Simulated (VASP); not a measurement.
# KCl (Imm2) in VASP: further runs

KCl is run at these levels: HSE06, PBE; tasks: single point.

Program: VASP 6.6.1. These are calculated values, not measurements. Logs are shortened: lines on timing, memory, paths and dates and some standing lists are left out, and cuts for length are marked.

## 1. The cell of the first run

Symmetry: Imm2, No. 44, orthorhombic system. The conventional cell has a = 4.881 Å, b = 5.039 Å, c = 7.015 Å, α = 90.00°, β = 90.00°, γ = 90.00°. K (site symmetry mm2) has 4 Cl at 3.03 to 3.04 Å within 4.0 Å. Cl (site symmetry mm2) has 4 K at 3.03 to 3.04 Å within 4.0 Å.

## 2. Single point, HSE06 (shear xy strain +3.2%)

Contents of POSCAR:

```
KCl
1.0
    0.0555904329      3.5072828304      3.5072828304
    3.5072828304      0.0555904329      3.5072828304
    3.5628732633      3.5628732633      0.0000000000
K Cl
1 1
Direct
    0.0035693221      0.0035693221     -0.0035693221
    0.2464306779      0.2464306779      0.2535693221
```

Contents of INCAR.step1:

```
  PREC = Accurate
  ENCUT = 520
  EDIFF = 1E-5
  ISMEAR = 0
  SIGMA = 0.01
  LREAL = False
  LASPH = True
  NELM = 80
  ALGO = Normal
  ISIF = 2
  LWAVE = True
  LCHARG = False
  NBANDS = 15
  GGA = PE
```

Contents of INCAR.step2:

```
  PREC = Accurate
  ENCUT = 520
  EDIFF = 1E-6
  ISMEAR = 0
  SIGMA = 0.01
  LREAL = False
  LASPH = True
  NELM = 80
  ALGO = Normal
  ISIF = 2
  LWAVE = False
  LCHARG = False
  GGA = PE
  LHFCALC = True
  HFSCREEN = 0.2079
  PRECFOCK = Normal
  NBANDS = 15
  ISTART = 1
```

Contents of KPOINTS:

```
Automatic mesh
0
Gamma
  4 4 4
```

Potentials or basis: VASP PAW PBE potentials, release 64 (K_sv, Cl).

The run is started by

```bash
cat potpaw_PBE.64/K_sv/POTCAR potpaw_PBE.64/Cl/POTCAR > POTCAR
cp INCAR.step1 INCAR
mpirun -np 1 vasp_std > vasp.out
cp INCAR.step2 INCAR
mpirun -np 1 vasp_std > vasp.out
```

OUTCAR:

```text
PREC = Accurate
   ENCUT = 520
   EDIFF = 1E-6
   ISMEAR = 0
   LREAL = False
   LASPH = True
   NELM = 80
   ISIF = 2
   GGA = PE
   LHFCALC = True
   HFSCREEN = 0.2079
   PRECFOCK = Normal
   ISTART = 1

 ion  position               nearest neighbor table
   1  0.004  0.004  0.996-   2 3.03   2 3.03   2 3.04   2 3.04
   2  0.246  0.246  0.254-   1 3.03   1 3.03   1 3.04   1 3.04

  LATTYP: Found a body centered orthorhombic cell.
 ALAT       =     4.8814302017
 B/A-ratio  =     1.0322105370
 C/A-ratio  =     1.4369898515

  Lattice vectors:

 A1 = (   3.5072828304,   0.0555904329,  -3.5072828304)
 A2 = (  -3.5072828304,  -0.0555904329,  -3.5072828304)
 A3 = (   0.0555904329,   3.5072828304,   3.5072828304)

Analysis of symmetry for initial positions (statically):
=====================================================================
 Subroutine PRICEL returns:
 Original cell was already a primitive cell.

 Routine SETGRP: Setting up the symmetry group for a
 body centered orthorhombic supercell.

 Subroutine GETGRP returns: Found  4 space group operations
 (whereof  4 operations were pure point group operations)
 out of a pool of  8 trial point group operations.

The static configuration has the point symmetry C_2v.

Analysis of symmetry for dynamics (positions and initial velocities):
=====================================================================
 Subroutine PRICEL returns:
 Original cell was already a primitive cell.

 Routine SETGRP: Setting up the symmetry group for a
 body centered orthorhombic supercell.

 Subroutine GETGRP returns: Found  4 space group operations
 (whereof  4 operations were pure point group operations)
 out of a pool of  8 trial point group operations.

The dynamic configuration has the point symmetry C_2v.

 Subroutine INISYM returns: Found  4 space group operations
 (whereof  4 operations are pure point group operations),
 and found     1 'primitive' translations

----------------------------------------------------------------------------------------

                                     Primitive cell

  volume of cell :      86.2647

  direct lattice vectors                    reciprocal lattice vectors
     0.055590433  3.507282830  3.507282830    -0.144856477  0.144856477  0.142560502
     3.507282830  0.055590433  3.507282830     0.144856477 -0.144856477  0.142560502
     3.562873263  3.562873263  0.000000000     0.140336173  0.140336173 -0.142560502

  length of vectors
     4.960358455  4.960358455  5.038663690     0.249580236  0.249580236  0.244360348

  position of ions in fractional coordinates (direct lattice)
     0.003569322  0.003569322  0.996430678
     0.246430678  0.246430678  0.253569322

  ion indices of the primitive-cell ions
   primitive index   ion index
                 1           1
                 2           2

----------------------------------------------------------------------------------------

 KPOINTS: Automatic mesh

Automatic generation of k-mesh.
 Grid dimensions read from file:
 generate k-points for:    4    4    4

 Generating k-lattice:

  Cartesian coordinates                     Fractional coordinates (reciprocal lattice)
    -0.036214119  0.036214119  0.035640125     0.250000000 -0.000000000  0.000000000
     0.036214119 -0.036214119  0.035640125    -0.000000000  0.250000000  0.000000000
     0.035084043  0.035084043 -0.035640125     0.000000000  0.000000000  0.250000000

  Length of vectors
     0.062395059  0.062395059  0.061090087

  Shift w.r.t. Gamma in fractional coordinates (k-lattice)
     0.000000000  0.000000000  0.000000000

 Subroutine IBZKPT returns following result:
 ===========================================

 Found     18 irreducible k-points:

 Following reciprocal coordinates:
            Coordinates               Weight
  0.000000  0.000000  0.000000      1.000000
  0.250000  0.000000  0.000000      4.000000
  0.500000  0.000000  0.000000      2.000000
  0.250000  0.250000  0.000000      2.000000
  0.500000  0.250000  0.000000      4.000000
 -0.250000  0.250000  0.000000      2.000000
[... 10 lines left out ...]
  0.250000  0.250000  0.500000      2.000000
 -0.250000  0.250000  0.500000      2.000000
   k-points           NKPTS =     18   k-points in BZ     NKDIM =     64   number of bands    NBANDS=     15
   number of dos      NEDOS =    301   number of ions     NIONS =      2
   total plane-waves  NPLWV =  64000
   dimension x,y,z NGX =    40 NGY =   40 NGZ =   40
   dimension x,y,z NGXF=    80 NGYF=   80 NGZF=   80
   ions per type =               1   1
   NGX,Y,Z   is equivalent  to a cutoff of  13.41, 13.41, 13.20 a.u.
   NGXF,Y,Z  is equivalent  to a cutoff of  26.81, 26.81, 26.40 a.u.
 SYSTEM =  unknown system
   PREC   = accura    normal or accurate (medium, high low for compatibility)
   ISTART =      1    job   : 0-new  1-cont  2-samecut
   ICHARG =      0    charge: 1-file 2-atom 10-const
   ISPIN  =      1    spin polarized calculation?
   LNONCOLLINEAR =      F non collinear calculations
   LSORBIT =      F    spin-orbit coupling
   LASPH  =      T    aspherical Exc in radial PAW
   ENCUT  =  520.0 eV  38.22 Ry    6.18 a.u.   9.22  9.22  9.37*2*pi/ulx,y,z
   NELM   =     80;   NELMIN=  2; NELMDL=  0     # of ELM steps
   EDIFF  = 0.1E-05   stopping-criterion for ELM
   LREAL  =      F    real-space projection
   EDIFFG = 0.1E-04   stopping-criterion for IOM
   NSW    =      0    number of steps for IOM
   IBRION =     -1    ionic relax: 0-MD 1-quasi-New 2-CG
   NFREE  =      0    steps in history (QN), initial steepest desc. (CG)
   ISIF   =      2    stress and relaxation
   ISYM   =      3    0-nonsym 1-usesym 2-fastsym
   POTIM  = 0.5000    time-step for ionic-motion
   TEBEG  =    0.0;   TEEND  =   0.0 temperature during run
   PSTRESS=    0.0 pullay stress
   NELECT =      16.0000    total number of electrons
   NUPDOWN=      -1.0000    fix difference up-down
   EMIN   =  10.00;   EMAX   =-10.00  energy-range for DOS
   EFERMI =   0.00;   METHOD = LEGACY
   ISMEAR =     0;   SIGMA  =   0.01  broadening in eV -4-tet -1-fermi 0-gaus
   EFERMI_NEDOS =   21; number of points for ismear=-14 and -15
   IALGO  =     38    algorithm
   IMIX   =      1    mixing-type and parameters
     AMIX     =   0.40;   BMIX     =  1.00
     AMIX_MAG =   1.60;   BMIX_MAG =  1.00
  volume/ion in A,a.u.               =      43.13       291.07
  Fermi-wavevector in a.u.,A,eV,Ry     =   0.933621  1.764287 11.859482  0.871647
  Thomas-Fermi vector in A             =   2.060341
   LORBIT       =      0    0 simple, 1 ext, 2 COOP (PROOUT), +10 PAW based schemes
   GGA     = PE    functional components
   LHFCALC =     T    Hartree Fock is set to
   PRECFOCK=normal    Normal, Fast or Accurate (Low or Medium for compatibility)
   ENCUT4O =  -1.0   cutoff for four orbital integrals eV
   NKREDX  =     1    reduce k-point grid by
   NKREDY  =     1    reduce k-point grid by
   NKREDZ  =     1    reduce k-point grid by
   AEXX    =    0.2500 exact exchange contribution
   HFSCREEN=    0.2079 screening length (either q_TF or 0.3 A-1)
   HFSCREENC=   0.2079 screening length for correlation (either q_TF or 0.3 A-1)
   ENCUTFOCK=  -1.0 apply spherical cutoff to Coloumb kernel
   IVDW    =     0    specifies the selected vdW correction
   LEPSILON=     F    determine dielectric tensor
   LRPA    =     F    only Hartree local field effects (RPA)
 non-spin polarized calculation
 Gauss-broadening in eV      SIGMA  =   0.01
  energy-cutoff  :      520.00
  volume of cell :       86.26
 maximum number of plane-waves:      2346
 NGX is ok and might be reduce to    40

 number of electron      16.0000000 magnetization

 Free energy of the ion-electron system (eV)
  ---------------------------------------------------
  ext. energy  EPLUGINS =         0.00000000
  ---------------------------------------------------
  free energy    TOTEN  =        -7.66239547 eV

  energy without entropy =       -7.66239547  energy(sigma->0) =       -7.66239547

 E-fermi :  -4.0774     XC(G=0):  -5.1540

 val. band max:       -4.1650893462   @ k =   0.5000   0.5000   0.0000
 cond. band min:       1.8309931805   @ k =   0.0000   0.0000   0.0000
 fundamental gap:      5.9960825267
 Fermi energy:        -4.0773539441

 k-point     1 :       0.0000    0.0000    0.0000
  band No.  band energies     occupation
      1     -33.4941      2.00000
      2     -17.0512      2.00000
      3     -15.6383      2.00000
      4     -15.6362      2.00000
      5     -15.6350      2.00000
      6      -4.2408      2.00000
      7      -4.2212      2.00000
      8      -4.1987      2.00000
      9       1.8310      0.00000
     10       6.8000      0.00000
     11       6.8123      0.00000
     12       7.7461      0.00000
     13       7.7835      0.00000
     14       7.8198      0.00000
     15       8.5033      0.00000

 k-point     2 :       0.2500    0.0000    0.0000
  band No.  band energies     occupation
      1     -33.4924      2.00000
      2     -17.1309      2.00000
      3     -15.6435      2.00000
      4     -15.6409      2.00000
      5     -15.5474      2.00000
      6      -4.3863      2.00000
      7      -4.2242      2.00000
      8      -4.2058      2.00000
      9       2.7478      0.00000
     10       6.2621      0.00000
     11       6.3814      0.00000
     12       6.6661      0.00000
     13       7.8399      0.00000
     14       8.2388      0.00000
     15       8.4394      0.00000
[... 257 lines left out ...]
      3     -15.6667      2.00000
      4     -15.6495      2.00000
      5     -15.4291      2.00000
      6      -4.4384      2.00000
      7      -4.2954      2.00000
      8      -4.1738      2.00000
      9       3.6794      0.00000
     10       5.3514      0.00000
     11       6.1433      0.00000
     12       6.1988      0.00000
     13       8.2448      0.00000
     14       8.5731      0.00000
     15       8.6135      0.00000

 k-point    18 :      -0.2500    0.2500    0.5000
  band No.  band energies     occupation
      1     -33.4899      2.00000
      2     -17.2485      2.00000
      3     -15.6754      2.00000
      4     -15.6648      2.00000
      5     -15.3730      2.00000
      6      -4.4265      2.00000
      7      -4.3631      2.00000
      8      -4.1924      2.00000
      9       3.9839      0.00000
     10       4.8435      0.00000
     11       7.0117      0.00000
     12       7.0586      0.00000
     13       7.5272      0.00000
     14       8.0042      0.00000
     15       8.8169      0.00000

------------------------ aborting loop because EDIFF is reached ----------------------------------------

  FORCE on cell =-STRESS in cart. coord.  units (eV):
  Direction    XX          YY          ZZ          XY          YZ          ZX
  --------------------------------------------------------------------------------------
  -------------------------------------------------------------------------------------
  Total        0.0892979      0.0892979      0.0860875     -0.0536594      0.0000000      0.0000000
  in kB        1.6585120      1.6585120      1.5988858     -0.9966049      0.0000000      0.0000000
  external PRESSURE =       1.6386366 kB  Pullay stress =       0.0000000 kB

 VOLUME and BASIS-vectors are now :
 -----------------------------------------------------------------------------
  energy-cutoff  :      520.00
  volume of cell :       86.26
      direct lattice vectors                 reciprocal lattice vectors
     0.055590433  3.507282830  3.507282830    -0.144856477  0.144856477  0.142560502
     3.507282830  0.055590433  3.507282830     0.144856477 -0.144856477  0.142560502
     3.562873263  3.562873263  0.000000000     0.140336173  0.140336173 -0.142560502

 POSITION                                       TOTAL-FORCE (eV/Angst)
 -----------------------------------------------------------------------------------
      3.56287      3.56287      0.02504        -0.000000     -0.000000      0.000908
      1.78144      1.78144      1.72860         0.000000      0.000000     -0.000908
 -----------------------------------------------------------------------------------
    total drift:                               -0.000000     -0.000000     -0.000068

  FREE ENERGIE OF THE ION-ELECTRON SYSTEM (eV)
  ---------------------------------------------------
  free  energy   TOTEN  =        -7.6623954674 eV

  energy  without entropy=       -7.6623954674  energy(sigma->0) =       -7.66239547
```

It took 10 min on 1 thread of Intel Xeon 6975P-C (Granite Rapids), shared host; peak memory 0.35 GiB.

What came out:

| Item | Value |
| --- | --- |
| Free energy | -7.6624 eV |
| Pressure | 0.2 GPa |
| Band gap on the k mesh | 6.00 eV (least direct gap 6.03 eV) |

Caveat: the cell differs from its parent crystal (shear xy strain +3.2%); the structure was generated, so it needn't be the stable form of KCl; the PAW data sets were made with another functional, which shifts forces and pressure a little. A k mesh can miss the band edges.

## 3. Single point, PBE (shear xy strain +3.2%)

Contents of INCAR:

```
SYSTEM = KCl
  ALGO = Normal
  EDIFF = 1E-6
  ENCUT = 500
  GGA = PE
  GGA_COMPAT = .FALSE.
  ISIF = 2
  ISMEAR = -1
  LASPH = .TRUE.
  LCHARG = .TRUE.
  LELF = .TRUE.
  LREAL = .FALSE.
  LVHAR = .TRUE.
  LWAVE = .FALSE.
  NBANDS = 15
  NELM = 120
  PREC = Accurate
  SIGMA = 0.02
```

Contents of KPOINTS:

```
k-points
0
G
  6 6 6
  0 0 0
```

POSCAR is that of step 2.

Potentials or basis: VASP PAW PBE potentials, release 64 (K_sv, Cl).

The run is started by

```bash
cat potpaw_PBE.64/K_sv/POTCAR potpaw_PBE.64/Cl/POTCAR > POTCAR
mpirun -np 1 vasp_std > vasp.out
```

Wall time 57 s (1 thread of AMD EPYC 7R13 (Zen 3), shared host); peak memory 0.2 GiB.

Results (log left out):

| Item | Value |
| --- | --- |
| Free energy | -6.6177 eV |
| Pressure | 0.3 GPa |
| Band gap on the k mesh | 4.75 eV (least direct gap 4.79 eV) |

Forces on the atoms (eV/Å):
```
K    0.000  0.000  0.002
Cl   0.000  0.000 -0.002
```

Stress tensor (GPa, compression positive):
```
 0.28 -0.09  0.00
-0.09  0.28  0.00
 0.00  0.00  0.27
```

Levels at points of the mesh, in eV from the valence-band top:
| k point | band 4 | band 5 | band 6 | band 7 | band 8 | band 9 | band 10 | band 11 | band 12 | band 13 |
| --- | --- | --- | --- | --- | --- | --- | --- | --- | --- | --- |
| (0.00, 0.00, 0.00) | -10.76 | -10.76 | -0.08 | -0.06 | -0.04 | 4.75 | 9.34 | 9.35 | 10.30 | 10.34 |
| (0.50, 0.00, 0.00) | -10.77 | -10.57 | -0.35 | -0.05 | -0.04 | 7.29 | 7.41 | 8.80 | 9.04 | 10.38 |
| (0.50, 0.50, 0.00) | -10.79 | -10.49 | -0.43 | -0.04 | 0.00 | 6.66 | 7.67 | 9.84 | 10.23 | 10.29 |
| (0.00, 0.00, 0.50) | -10.77 | -10.55 | -0.37 | -0.03 | -0.01 | 7.22 | 7.37 | 8.83 | 9.06 | 10.30 |
| (0.50, 0.00, 0.50) | -10.79 | -10.49 | -0.43 | -0.02 | -0.02 | 6.66 | 7.67 | 9.84 | 10.23 | 10.26 |

Caveat: the cell differs from its parent crystal (shear xy strain +3.2%); the structure was generated, so it needn't be the stable form of KCl. A k mesh can miss the band edges.
